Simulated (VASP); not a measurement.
# CaSnF4 (P4/mmm) in VASP: notebook

CaSnF4 is run at these levels: LDA; tasks: single point.

Program: VASP 6.6.1. These are calculated values, not measurements. Logs are shortened: lines on timing, memory, paths and dates and some standing lists are left out, and cuts for length are marked.

### 1 The cell of the first run

The structure is tetragonal, space group P4/mmm (No. 123). Conventional cell: a = 4.005 Å, b = 4.005 Å, c = 5.780 Å, α = 90.00°, β = 90.00°, γ = 90.00°. Within 3.2 Å of Ca (site symmetry 4/mmm) lie 8 F at 2.42 Å. Sn (site symmetry 4/mmm) has 8 F at 2.52 Å within 3.3 Å. Within 3.2 Å of F (site symmetry 2mm) lie 2 Ca at 2.42 Å and 2 Sn at 2.52 Å and 6 F at 2.71 to 3.07 Å.

### 2 Single point, LDA

The input, INCAR:

```
SYSTEM = CaSnF4
PREC = Accurate ; ENCUT = 600
EDIFF = 1E-6 ; ISMEAR = 0
SIGMA = 0.01 ; LREAL = .FALSE.
LASPH = .TRUE. ; NELM = 120
ALGO = Normal ; ISIF = 2
LWAVE = .FALSE. ; LCHARG = .TRUE.
LELF = .TRUE. ; LVHAR = .TRUE.
NBANDS = 35 ; GGA_COMPAT = .FALSE.
```

The input, KPOINTS:

```
Automatic mesh
0
G
  4 4 3
  0 0 0
```

The input, POSCAR:

```
CaSnF4
1.0
    4.0045000000      0.0000000000      0.0000000000
    0.0000000000      4.0045000000      0.0000000000
    0.0000000000      0.0000000000      5.7805000000
Ca Sn F
1 1 4
Direct
    0.0000000000      0.0000000000      0.5000000000
    0.5000000000      0.5000000000      0.0000000000
    0.5000000000      0.0000000000      0.2657000000
    0.5000000000      0.0000000000      0.7343000000
    0.0000000000      0.5000000000      0.7343000000
    0.0000000000      0.5000000000      0.2657000000
```

Potentials or basis: VASP PAW LDA potentials, release 64 (Ca_sv, Sn_d, F).

Started as:

```
cat potpaw_LDA.64/Ca_sv/POTCAR potpaw_LDA.64/Sn_d/POTCAR potpaw_LDA.64/F/POTCAR > POTCAR
mpirun -np 1 vasp_std > vasp.out
```

OUTCAR:

```text
SYSTEM = CaSnF4
   PREC = Accurate
   ENCUT = 600
   EDIFF = 1E-6
   ISMEAR = 0
   LREAL = .FALSE.
   LASPH = .TRUE.
   NELM = 120
   ISIF = 2

 ion  position               nearest neighbor table
   1  0.000  0.000  0.500-   3 2.42   4 2.42   5 2.42   6 2.42   5 2.42   6 2.42   3 2.42   4 2.42

   2  0.500  0.500  0.000-   3 2.52   4 2.52   5 2.52   6 2.52   3 2.52   4 2.52   5 2.52   6 2.52

   3  0.500  0.000  0.266-   1 2.42   1 2.42   2 2.52   2 2.52
   4  0.500  0.000  0.734-   1 2.42   1 2.42   2 2.52   2 2.52
   5  0.000  0.500  0.734-   1 2.42   1 2.42   2 2.52   2 2.52
   6  0.000  0.500  0.266-   1 2.42   1 2.42   2 2.52   2 2.52

  LATTYP: Found a simple tetragonal cell.
 ALAT       =     4.0045000000
 C/A-ratio  =     1.4435010613

  Lattice vectors:

 A1 = (   4.0045000000,   0.0000000000,   0.0000000000)
 A2 = (   0.0000000000,   4.0045000000,   0.0000000000)
 A3 = (   0.0000000000,   0.0000000000,   5.7805000000)

Analysis of symmetry for initial positions (statically):
=====================================================================
 Subroutine PRICEL returns:
 Original cell was already a primitive cell.

 Routine SETGRP: Setting up the symmetry group for a
 simple tetragonal supercell.

 Subroutine GETGRP returns: Found 16 space group operations
 (whereof 16 operations were pure point group operations)
 out of a pool of 16 trial point group operations.

The static configuration has the point symmetry D_4h.

Analysis of symmetry for dynamics (positions and initial velocities):
=====================================================================
 Subroutine PRICEL returns:
 Original cell was already a primitive cell.

 Routine SETGRP: Setting up the symmetry group for a
 simple tetragonal supercell.

 Subroutine GETGRP returns: Found 16 space group operations
 (whereof 16 operations were pure point group operations)
 out of a pool of 16 trial point group operations.

The dynamic configuration has the point symmetry D_4h.

 Subroutine INISYM returns: Found 16 space group operations
 (whereof 16 operations are pure point group operations),
 and found     1 'primitive' translations

----------------------------------------------------------------------------------------

                                     Primitive cell

  volume of cell :      92.6962

  direct lattice vectors                    reciprocal lattice vectors
     4.004500000  0.000000000  0.000000000     0.249719066  0.000000000  0.000000000
     0.000000000  4.004500000  0.000000000     0.000000000  0.249719066  0.000000000
     0.000000000  0.000000000  5.780500000     0.000000000  0.000000000  0.172995416

  length of vectors
     4.004500000  4.004500000  5.780500000     0.249719066  0.249719066  0.172995416

  position of ions in fractional coordinates (direct lattice)
     0.000000000  0.000000000  0.500000000
     0.500000000  0.500000000  0.000000000
     0.500000000  0.000000000  0.265700000
     0.500000000  0.000000000  0.734300000
     0.000000000  0.500000000  0.734300000
     0.000000000  0.500000000  0.265700000

  ion indices of the primitive-cell ions
   primitive index   ion index
                 1           1
                 2           2
                 3           3
                 4           4
                 5           5
                 6           6

----------------------------------------------------------------------------------------

 KPOINTS: Automatic mesh

Automatic generation of k-mesh.
 Grid dimensions read from file:
 generate k-points for:    4    4    3

 Generating k-lattice:

  Cartesian coordinates                     Fractional coordinates (reciprocal lattice)
     0.062429767  0.000000000  0.000000000     0.250000000  0.000000000  0.000000000
     0.000000000  0.062429767  0.000000000     0.000000000  0.250000000  0.000000000
     0.000000000  0.000000000  0.057665139     0.000000000  0.000000000  0.333333333

  Length of vectors
     0.062429767  0.062429767  0.057665139

  Shift w.r.t. Gamma in fractional coordinates (k-lattice)
     0.000000000  0.000000000  0.000000000

 Subroutine IBZKPT returns following result:
 ===========================================

 Found     12 irreducible k-points:

 Following reciprocal coordinates:
            Coordinates               Weight
  0.000000  0.000000  0.000000      1.000000
  0.250000  0.000000  0.000000      4.000000
  0.500000  0.000000  0.000000      2.000000
  0.250000  0.250000  0.000000      4.000000
  0.500000  0.250000  0.000000      4.000000
  0.500000  0.500000  0.000000      1.000000
  0.000000  0.000000  0.333333      2.000000
  0.250000  0.000000  0.333333      8.000000
  0.500000  0.000000  0.333333      4.000000
  0.250000  0.250000  0.333333      8.000000
  0.500000  0.250000  0.333333      8.000000
  0.500000  0.500000  0.333333      2.000000
   k-points           NKPTS =     12   k-points in BZ     NKDIM =     12   number of bands    NBANDS=     35
   number of dos      NEDOS =    301   number of ions     NIONS =      6
   total plane-waves  NPLWV =  49152
   dimension x,y,z NGX =    32 NGY =   32 NGZ =   48
   dimension x,y,z NGXF=    64 NGYF=   64 NGZF=   96
   ions per type =               1   1   4
   NGX,Y,Z   is equivalent  to a cutoff of  13.28, 13.28, 13.80 a.u.
   NGXF,Y,Z  is equivalent  to a cutoff of  26.57, 26.57, 27.61 a.u.
 SYSTEM =  CaSnF4
   PREC   = accura    normal or accurate (medium, high low for compatibility)
   ISTART =      0    job   : 0-new  1-cont  2-samecut
   ICHARG =      2    charge: 1-file 2-atom 10-const
   ISPIN  =      1    spin polarized calculation?
   LNONCOLLINEAR =      F non collinear calculations
   LSORBIT =      F    spin-orbit coupling
   LASPH  =      T    aspherical Exc in radial PAW
   ENCUT  =  600.0 eV  44.10 Ry    6.64 a.u.   8.00  8.00 11.55*2*pi/ulx,y,z
   NELM   =    120;   NELMIN=  2; NELMDL= -5     # of ELM steps
   EDIFF  = 0.1E-05   stopping-criterion for ELM
   LREAL  =      F    real-space projection
   EDIFFG = 0.1E-04   stopping-criterion for IOM
   NSW    =      0    number of steps for IOM
   IBRION =     -1    ionic relax: 0-MD 1-quasi-New 2-CG
   NFREE  =      0    steps in history (QN), initial steepest desc. (CG)
   ISIF   =      2    stress and relaxation
   ISYM   =      2    0-nonsym 1-usesym 2-fastsym
   POTIM  = 0.5000    time-step for ionic-motion
   TEBEG  =    0.0;   TEEND  =   0.0 temperature during run
   PSTRESS=    0.0 pullay stress
   NELECT =      52.0000    total number of electrons
   NUPDOWN=      -1.0000    fix difference up-down
   EMIN   =  10.00;   EMAX   =-10.00  energy-range for DOS
   EFERMI =   0.00;   METHOD = LEGACY
   ISMEAR =     0;   SIGMA  =   0.01  broadening in eV -4-tet -1-fermi 0-gaus
   EFERMI_NEDOS =   21; number of points for ismear=-14 and -15
   IALGO  =     38    algorithm
   IMIX   =      4    mixing-type and parameters
     AMIX     =   0.40;   BMIX     =  1.00
     AMIX_MAG =   1.60;   BMIX_MAG =  1.00
  volume/ion in A,a.u.               =      15.45       104.26
  Fermi-wavevector in a.u.,A,eV,Ry     =   1.350170  2.551452 24.802881  1.822960
  Thomas-Fermi vector in A             =   2.477697
   LORBIT       =      0    0 simple, 1 ext, 2 COOP (PROOUT), +10 PAW based schemes
   GGA     = CA    functional components
   LHFCALC =     F    Hartree Fock is set to
   AEXX    =    0.0000 exact exchange contribution
   IVDW    =     0    specifies the selected vdW correction
   LEPSILON=     F    determine dielectric tensor
   LRPA    =     F    only Hartree local field effects (RPA)
 non-spin polarized calculation
 Gauss-broadening in eV      SIGMA  =   0.01
  energy-cutoff  :      600.00
  volume of cell :       92.70
 maximum number of plane-waves:      3144
 NGX is ok and might be reduce to    32

 number of electron      52.0000030 magnetization

 Free energy of the ion-electron system (eV)
  ---------------------------------------------------
  ext. energy  EPLUGINS =         0.00000000
  ---------------------------------------------------
  free energy    TOTEN  =       -34.49905199 eV

  energy without entropy =      -34.49905199  energy(sigma->0) =      -34.49905199

 E-fermi :   1.6612     XC(G=0): -10.1023

 val. band max:        1.5905983644   @ k =   0.5000   0.0000   0.3333
 cond. band min:       5.1940867821   @ k =   0.5000   0.0000   0.0000
 fundamental gap:      3.6034884176
 Fermi energy:         1.6612218529

 k-point     1 :       0.0000    0.0000    0.0000
  band No.  band energies     occupation
      1     -36.2374      2.00000
      2     -20.0177      2.00000
      3     -19.9964      2.00000
      4     -19.6156      2.00000
      5     -19.2506      2.00000
      6     -18.1632      2.00000
[... 27 lines left out ...]
     34      10.0382      0.00000
     35      10.0382      0.00000

 k-point     2 :       0.2500    0.0000    0.0000
  band No.  band energies     occupation
      1     -36.2336      2.00000
      2     -20.0268      2.00000
      3     -19.9235      2.00000
      4     -19.6963      2.00000
      5     -19.3681      2.00000
      6     -18.1671      2.00000
[... 27 lines left out ...]
     34       9.8650      0.00000
     35       9.9925      0.00000

 k-point     3 :       0.5000    0.0000    0.0000
  band No.  band energies     occupation
      1     -36.2297      2.00000
      2     -20.0979      2.00000
      3     -19.7900      2.00000
      4     -19.7175      2.00000
      5     -19.5079      2.00000
      6     -18.1710      2.00000
[... 27 lines left out ...]
     34       9.9155      0.00000
     35       9.9488      0.00000

 k-point     4 :       0.2500    0.2500    0.0000
  band No.  band energies     occupation
      1     -36.2298      2.00000
      2     -20.0141      2.00000
      3     -19.8396      2.00000
      4     -19.8308      2.00000
      5     -19.4625      2.00000
      6     -18.1710      2.00000
[... 27 lines left out ...]
     34       9.8655      0.00000
     35      10.5404      0.00000

 k-point     5 :       0.5000    0.2500    0.0000
  band No.  band energies     occupation
      1     -36.2259      2.00000
      2     -20.0631      2.00000
      3     -19.8832      2.00000
      4     -19.7190      2.00000
      5     -19.5788      2.00000
      6     -18.1750      2.00000
[... 27 lines left out ...]
     34       9.9141      0.00000
     35      11.2596      0.00000

 k-point     6 :       0.5000    0.5000    0.0000
  band No.  band energies     occupation
      1     -36.2222      2.00000
      2     -20.0275      2.00000
      3     -20.0275      2.00000
      4     -19.6418      2.00000
      5     -19.6418      2.00000
      6     -18.1790      2.00000
[... 27 lines left out ...]
     34       9.8999      0.00000
     35      10.5624      0.00000

 k-point     7 :       0.0000    0.0000    0.3333
  band No.  band energies     occupation
      1     -36.2374      2.00000
      2     -20.1133      2.00000
      3     -19.8922      2.00000
      4     -19.5359      2.00000
      5     -19.3496      2.00000
      6     -18.1632      2.00000
[... 27 lines left out ...]
     34      10.0521      0.00000
     35      10.0521      0.00000

 k-point     8 :       0.2500    0.0000    0.3333
  band No.  band energies     occupation
      1     -36.2336      2.00000
      2     -20.0024      2.00000
      3     -19.9281      2.00000
      4     -19.6470      2.00000
      5     -19.4622      2.00000
      6     -18.1669      2.00000
[... 27 lines left out ...]
     34       9.9992      0.00000
     35      10.6922      0.00000

 k-point     9 :       0.5000    0.0000    0.3333
  band No.  band energies     occupation
      1     -36.2297      2.00000
      2     -20.0196      2.00000
      3     -19.7780      2.00000
      4     -19.7328      2.00000
      5     -19.6208      2.00000
      6     -18.1707      2.00000
[... 27 lines left out ...]
     34       9.9446      0.00000
     35      11.0257      0.00000

 k-point    10 :       0.2500    0.2500    0.3333
  band No.  band energies     occupation
      1     -36.2298      2.00000
      2     -19.9867      2.00000
      3     -19.8653      2.00000
      4     -19.7953      2.00000
      5     -19.5040      2.00000
      6     -18.1711      2.00000
[... 27 lines left out ...]
     34       9.7564      0.00000
     35      11.0249      0.00000

 k-point    11 :       0.5000    0.2500    0.3333
  band No.  band energies     occupation
      1     -36.2259      2.00000
      2     -20.0326      2.00000
      3     -19.9148      2.00000
      4     -19.6742      2.00000
      5     -19.6108      2.00000
      6     -18.1754      2.00000
[... 27 lines left out ...]
     34       9.8141      0.00000
     35      10.6620      0.00000

 k-point    12 :       0.5000    0.5000    0.3333
  band No.  band energies     occupation
      1     -36.2221      2.00000
      2     -20.0512      2.00000
      3     -20.0512      2.00000
      4     -19.5905      2.00000
      5     -19.5905      2.00000
      6     -18.1805      2.00000
[... 27 lines left out ...]
     34       9.5894      0.00000
     35       9.9091      0.00000

------------------------ aborting loop because EDIFF is reached ----------------------------------------

  FORCE on cell =-STRESS in cart. coord.  units (eV):
  Direction    XX          YY          ZZ          XY          YZ          ZX
  --------------------------------------------------------------------------------------
  -------------------------------------------------------------------------------------
  Total       -4.0583713     -4.0583713     -4.3752258      0.0000000      0.0000000      0.0000000
  in kB      -70.1455880    -70.1455880    -75.6221563      0.0000000      0.0000000      0.0000000
  external PRESSURE =     -71.9711108 kB  Pullay stress =       0.0000000 kB

 VOLUME and BASIS-vectors are now :
 -----------------------------------------------------------------------------
  energy-cutoff  :      600.00
  volume of cell :       92.70
      direct lattice vectors                 reciprocal lattice vectors
     4.004500000  0.000000000  0.000000000     0.249719066  0.000000000  0.000000000
     0.000000000  4.004500000  0.000000000     0.000000000  0.249719066  0.000000000
     0.000000000  0.000000000  5.780500000     0.000000000  0.000000000  0.172995416

 POSITION                                       TOTAL-FORCE (eV/Angst)
 -----------------------------------------------------------------------------------
      0.00000      0.00000      2.89025         0.000000      0.000000      0.000000
      2.00225      2.00225      0.00000         0.000000      0.000000      0.000000
      2.00225      0.00000      1.53588         0.000000     -0.000000     -0.034858
      2.00225      0.00000      4.24462        -0.000000      0.000000      0.034858
      0.00000      2.00225      4.24462         0.000000      0.000000      0.034858
      0.00000      2.00225      1.53588        -0.000000      0.000000     -0.034858
 -----------------------------------------------------------------------------------
    total drift:                                0.000000     -0.000000     -0.000000

  FREE ENERGIE OF THE ION-ELECTRON SYSTEM (eV)
  ---------------------------------------------------
  free  energy   TOTEN  =       -34.4990519916 eV

  energy  without entropy=      -34.4990519916  energy(sigma->0) =      -34.49905199
```

Run time: 35 s. Hardware: 1 thread of Intel Xeon 8481C, shared host; peak memory 0.2 GiB.

Results:

```
Free energy            : -34.4991 eV
Pressure               : -7.2 GPa
Largest force          : 0.035 eV/Å
Band gap on the k mesh : 3.60 eV (least direct gap 3.81 eV)
```

Forces in eV/Å, atoms in the order of the input:
```
Ca   0.000  0.000  0.000
Sn   0.000  0.000  0.000
F    0.000  0.000 -0.035
F    0.000  0.000  0.035
F    0.000  0.000  0.035
F    0.000  0.000 -0.035
```

Caveat: the cell stands under tension; spin-orbit coupling is left out, which moves the levels of the heavy elements. A k mesh can miss the band edges.

### 3 Single point, LDA

The input, INCAR:

```
SYSTEM = CaSnF4
PREC = Accurate
ENCUT = 600
EDIFF = 1E-6
ISMEAR = 0
SIGMA = 0.01
LREAL = .FALSE.
LASPH = .TRUE.
NELM = 120
ALGO = Normal
ISIF = 2
LWAVE = .FALSE.
LCHARG = .FALSE.
NBANDS = 35
GGA_COMPAT = .FALSE.
```

KPOINTS is that of step 2.

POSCAR, as its differences from that of step 2:

```diff
@@ -2,5 +2,5 @@
 1.0
-    4.0045000000      0.0000000000      0.0000000000
-    0.0000000000      4.0045000000      0.0000000000
-    0.0000000000      0.0000000000      5.7805000000
+    3.9609693784      0.0000000000      0.0000000000
+    0.0000000000      3.9609693784      0.0000000000
+    0.0000000000      0.0000000000      5.9082522849
 Ca Sn F
```

Potentials or basis: VASP PAW LDA potentials, release 64 (Ca_sv, Sn_d, F).

Started as:

```
cat potpaw_LDA.64/Ca_sv/POTCAR potpaw_LDA.64/Sn_d/POTCAR potpaw_LDA.64/F/POTCAR > POTCAR
mpirun -np 1 vasp_std > vasp.out
```

Wall time 32 s (1 thread of Intel Xeon 8481C, shared host); peak memory 0.2 GiB.

It converged, with:

```yaml
Free_energy: -34.4752 eV
Pressure: -7.3 GPa
Largest_force: 0.006 eV/Å
Band_gap_on_the_k_mesh: 3.51 eV (least direct gap 3.70 eV)
```

Forces on the atoms (eV/Å):
```
Ca   0.000  0.000  0.000
Sn   0.000  0.000  0.000
F    0.000  0.000 -0.006
F    0.000  0.000  0.006
F    0.000  0.000  0.006
F    0.000  0.000 -0.006
```

Stress tensor (GPa, compression positive):
```
-6.23  0.00  0.00
 0.00 -6.23  0.00
 0.00  0.00 -9.51
```

Levels at points of the mesh, in eV from the valence-band top:
```tsv
k point	band 23	band 24	band 25	band 26	band 27	band 28	band 29	band 30
(0.00, 0.00, 0.00)	-2.34	-2.32	-2.32	-1.66	4.63	5.99	6.10	6.10
(0.50, 0.00, 0.00)	-2.95	-2.66	-2.45	-0.19	3.51	6.04	6.43	6.75
(0.50, 0.50, 0.00)	-2.18	-2.13	-2.10	-0.36	4.43	4.43	6.10	6.38
```

Caveat: the cell stands under tension; spin-orbit coupling is left out, which moves the levels of the heavy elements.

### 4 Single point, LDA

INCAR, as its differences from that of step 3:

```diff
@@ -13,2 +13,3 @@
 LCHARG = .FALSE.
+GGA = CA
 NBANDS = 35
```

KPOINTS is that of step 3.

POSCAR, as its differences from that of step 3:

```diff
@@ -2,5 +2,5 @@
 1.0
-    3.9609693784      0.0000000000      0.0000000000
-    0.0000000000      3.9609693784      0.0000000000
-    0.0000000000      0.0000000000      5.9082522849
+    3.9192718673      0.0000000000      0.0000000000
+    0.0000000000      3.9192718673      0.0000000000
+    0.0000000000      0.0000000000      6.0346379733
 Ca Sn F
```

Started as:

```
cat potpaw_LDA.64/Ca_sv/POTCAR potpaw_LDA.64/Sn_d/POTCAR potpaw_LDA.64/F/POTCAR > POTCAR
mpirun -np 1 vasp_std > vasp.out
```

Run time: 32 s. Hardware: 1 thread of Intel Xeon (Emerald Rapids), shared host; peak memory 0.2 GiB.

Results (log left out):

```yaml
Free_energy: -34.4182 eV
Pressure: -7.5 GPa
Largest_force: 0.015 eV/Å
Band_gap_on_the_k_mesh: 3.41 eV (least direct gap 3.58 eV)
```

Forces on the atoms (eV/Å):
```
Ca   0.000  0.000  0.000
Sn   0.000  0.000  0.000
F    0.000  0.000  0.015
F    0.000  0.000 -0.015
F    0.000  0.000 -0.015
F    0.000  0.000  0.015
```

Stress tensor (GPa, compression positive):
```
 -5.46   0.00   0.00
  0.00  -5.46   0.00
  0.00   0.00 -11.49
```

Levels at points of the mesh, in eV from the valence-band top:
```tsv
k point	band 23	band 24	band 25	band 26	band 27	band 28	band 29	band 30
(0.00, 0.00, 0.00)	-2.26	-2.21	-2.21	-1.60	4.74	6.05	6.11	6.11
(0.50, 0.00, 0.00)	-2.87	-2.72	-2.48	-0.17	3.41	6.16	6.47	6.83
(0.50, 0.50, 0.00)	-2.03	-2.00	-1.97	-0.41	4.35	4.35	6.09	6.56
```

Caveat: the stress differs along the axes, from -11 to -5 GPa; spin-orbit coupling is left out, which moves the levels of the heavy elements.

### 5 Summary

```tsv
cell	gap on the mesh (eV)	pressure (GPa)	largest force (eV/Å)
a = 4.005, b = 4.005, c = 5.780 Å, 6 atoms	3.60	-7.2	0.03
a = 3.961, b = 3.961, c = 5.908 Å, 6 atoms	3.51	-7.3	0.01
a = 3.919, b = 3.919, c = 6.035 Å, 6 atoms	3.41	-7.5	0.02
```

Alike in all rows: task single point; level LDA; potentials or basis VASP PAW LDA potentials, release 64 (Ca_sv, Sn_d, F); no spin polarisation; k mesh 4 × 4 × 3; cutoff (eV) 600; smearing gaussian 0.01 eV.

Caveats: spin-orbit coupling is left out, which moves the levels of the heavy elements; the cell stands under tension (at least some runs); the stress differs along the axes, from -11 to -5 GPa (at least some runs).

Total energies depend on the potentials used, so only differences within one code and one set of settings carry meaning.
